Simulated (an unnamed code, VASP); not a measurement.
## Two plane-wave programs on Li

File INCAR:

```
SYSTEM = Li
  PREC = Accurate
  ENCUT = 600
  EDIFF = 1E-6
  ISMEAR = 0
  SIGMA = 0.1
  LREAL = .False.
  LASPH = .True.
  NELM = 100
  ALGO = Normal
  ISIF = 3
  LWAVE = .False.
  LCHARG = .False.
  GGA = PE
  IBRION = 2
  NSW = 90
  EDIFFG = -0.04
```

File KPOINTS:

```
Automatic mesh
0
Gamma
  6 6 4
  0 0 0
```

The input POSCAR:

```
Li
1.0
    3.9046056900      0.0000000000      0.0000000000
   -1.9523028400      3.3814877200      0.0000000000
    0.0000000000      0.0000000000      6.5565497900
Li
2
Direct
    0.3333333300      0.6666666700      0.0000000000
    0.6666666700      0.3333333300      0.0000000000
```

Input for the unnamed code:

```yaml
crystal:
  lattice:
    - [3.90460569, 0.0, 0.0]
    - [-1.95230284, 3.38148772, 0.0]
    - [0.0, 0.0, 6.55654979]
  atoms:
    - { symbol: Li, position: [0.33333333, 0.66666667, 0.0] }
    - { symbol: Li, position: [0.66666667, 0.33333333, 0.0] }
basis:
  ecutwfc: 420
kpoints:
  mp_grid: { grid: [6, 6, 4] }
hamiltonian:
  xc: pbe
scf:
  occupations: { method: gaussian, width: 0.1 }
  lower_state_search: "off"
output:
  forces: true
  stress: true
  eigenvalues: true
relax:
  adjacent_minimum: "off"
  f_tol: 0.04
  max_steps: 70
  cell: { stress_tol: 0.4 }
```

Alike in both runs: task relaxation of cell and atoms; functional PBE; k mesh 6 × 6 × 4; occupations gaussian, width 0.1 eV; no spin polarisation.

|  | VASP | unnamed code |
| --- | --- | --- |
| version | VASP 6.6.1 | unnamed code |
| potentials or method | VASP PAW PBE potentials, release 64 (Li_sv), cutoff 600 eV | scalar-relativistic, plane waves, PAW |
| valence electrons in the cell | 6 | 6 |

```csv
,VASP,unnamed code,unnamed code less VASP
"gap on the k mesh at the Fermi level, each at its own relaxed structure (eV)",none,none,-
relaxed volume (Å³/atom),26.26,57.37,+31.106
relaxed length of the cell vector where the two differ most in proportion (Å),2.824,5.803,+2.9783
```

A gap of «none» marks a metal or a gap that the smearing closes. One of these differences is far larger than is usual between the two programs; its cause wasn't traced.

Noted on VASP's run: the cutoff is under 1.25 times that of the potentials, so the pressure is a little rough; the volume moved by over 15 %.

How long it took:

|  | unnamed code | VASP |
| --- | --- | --- |
| wall time | 8.2 s | not given |
| run on | 1 thread | 1 core |
| processor | Arm Neoverse V2 | Intel Xeon 8259CL |
| launch command | `dft run input.yaml --threads 1 --pin off --max-ram 2560MiB --backend cpu --events-out ev --progress --plain --runs-dir out` | `mpirun -np 1 vasp_std > vasp.out` |

Each run was timed once on a shared host, so it is rough. The unnamed code's time covers its whole relaxation, of 9 steps. The unnamed code was a development build. These times show the scale of the cost.
